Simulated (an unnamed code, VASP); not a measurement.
# Two plane-wave programs on Ga2BAs3

```xyz
6
Lattice="-2.5033 2.5033 5.2320 2.5033 -2.5033 5.2320 2.5033 2.5033 -5.2320" Properties=species:S:1:pos:R:3 pbc="T T T"
Ga    0.0000    2.5033    2.6160
Ga    2.5033    0.0000    2.6160
B     0.0000    0.0000    0.0000
As    0.0000    2.5033    0.0000
As    2.5033    0.0000    0.0000
As    0.0000    0.0000    5.2320
```

Alike in both runs: functional PBE; k mesh 4 × 4 × 4; occupations gaussian, width 0.2 eV; no spin polarisation.

The unnamed code relaxed the structure, and its values are those at the end. VASP's run is a single point on that final structure, the one shown.

```csv
,VASP,unnamed code
version,VASP 6.6.1,unnamed code
potentials or method,"VASP PAW PBE potentials, release 64 (Ga_d, B, As)","scalar-relativistic, plane waves, PAW"
plane-wave cutoff (eV),500,420
valence electrons in the cell,44,74
```

The unnamed code gave:

| Quantity | Value |
| --- | --- |
| gap on the k mesh at the Fermi level (eV) | none |
| pressure (GPa) | 0.0 |

Q: Estimate VASP's values.

A: gap on the k mesh at the Fermi level (eV): none; pressure (GPa): 0.2.

A gap of «none» marks a metal or a gap that the smearing closes. With one functional, cell and mesh, what is left measures potentials, basis and numerics. VASP's potentials hold 44 valence electrons a cell and the unnamed code's 74, so a difference there can come from the potentials and not from the codes.

The k mesh is coarse, so the values compare programs but aren't converged.

Cost of the runs:

|  | unnamed code | VASP |
| --- | --- | --- |
| wall time | 96 s | not given |
| run on | 1 thread | 1 core |
| processor | Intel Xeon Platinum 8259CL (Skylake/Cascade Lake) | Intel Xeon 8259CL |
| launch command | `dft run input.yaml --threads 1 --pin off --max-ram 2560MiB --backend cpu --events-out ev --progress --plain --runs-dir out` | `mpirun -np 1 vasp_std > vasp.out` |

Each run was timed once on a host shared with other jobs, which can slow it. The unnamed code's time covers its whole relaxation, of 11 steps. The unnamed code was a development build. These times show the scale of the cost.
